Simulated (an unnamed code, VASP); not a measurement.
# One calculation of Sc, two programs

POSCAR

```
Sc
1.0
    3.3280716152      0.0000000000      0.0000000000
   -1.6640358076      2.8821945644      0.0000000000
    0.0000000000      0.0000000000      5.2121495536
Sc
2
Direct
    0.3333333333      0.6666666667      0.2500000000
    0.6666666667      0.3333333333      0.7500000000
```

INCAR.step1

```
PREC = Accurate
ENCUT = 520
ISMEAR = 0
SIGMA = 0.01
LREAL = F
LASPH = T
NELM = 100
NBANDS = 18
GGA = PE
ALGO = Normal
EDIFF = 1E-4
LWAVE = T
LCHARG = F
```

The input INCAR.step2:

```
PREC = Accurate
ENCUT = 520
EDIFF = 1E-6
ISMEAR = 0
SIGMA = 0.01
LREAL = F
LASPH = T
NELM = 100
ALGO = Normal
ISIF = 2
LWAVE = F
LCHARG = F
METAGGA = R2SCAN
LMIXTAU = T
NBANDS = 18
ISTART = 1
```

File KPOINTS:

```
regular mesh
0
Gamma
  11 11 6
```

Input for the unnamed code:

```yaml
crystal:
  lattice:
    - [3.3280716152, 0.0, 0.0]
    - [-1.6640358076, 2.8821945644, 0.0]
    - [0.0, 0.0, 5.2121495536]
  atoms:
    - { symbol: Sc, position: [0.3333333333, 0.6666666667, 0.25] }
    - { symbol: Sc, position: [0.6666666667, 0.3333333333, 0.75] }
hamiltonian:
  xc: r2scan
  pseudopotentials:
    kind: paw
    paw:
      Sc: "pseudopotentials/Sc.paw"
basis:
  ecutwfc: 500
  fft_grid_basis: typed
kpoints:
  mp_grid: { grid: [11, 11, 6], shift: [0, 0, 0] }
magnetization:
  spin_polarized: false
scf:
  occupations: { method: gaussian, width: 0.01 }
  lower_state_search: "off"
output:
  stress: true
```

Alike in both runs: task single point; functional r2SCAN; k mesh 11 × 11 × 6; occupations gaussian, width 0.01 eV; no spin polarisation.

|  | VASP | unnamed code |
| --- | --- | --- |
| version | VASP 6.6.1 | unnamed code |
| potentials or method | VASP PAW PBE potentials, release 64 (Sc_sv) | plane waves (500 eV) with PAW, scalar-relativistic |
| plane-wave cutoff (eV) | 520 | 500 |
| valence electrons in the cell | 22 | 22 |

```tsv
	VASP	unnamed code	unnamed code less VASP
pressure (GPa)	-0.1	-0.3	-0.20
traceless stress, the component that is largest in VASP (GPa)	-0.27	-0.28	-0.013
```

VASP's potentials were made for PBE, not for r2SCAN.

How long it took:

- unnamed code: 2.7 s of wall time on 2 threads of an Arm Neoverse V2, started by `dft run input.yaml --threads 2 --pin off --max-ram 5120MiB --backend cpu --events-out ev --progress --plain --runs-dir out`.

Each run was timed once on a host shared with other jobs, which can slow it. A time includes anything else that the run computed. The unnamed code was a development build.
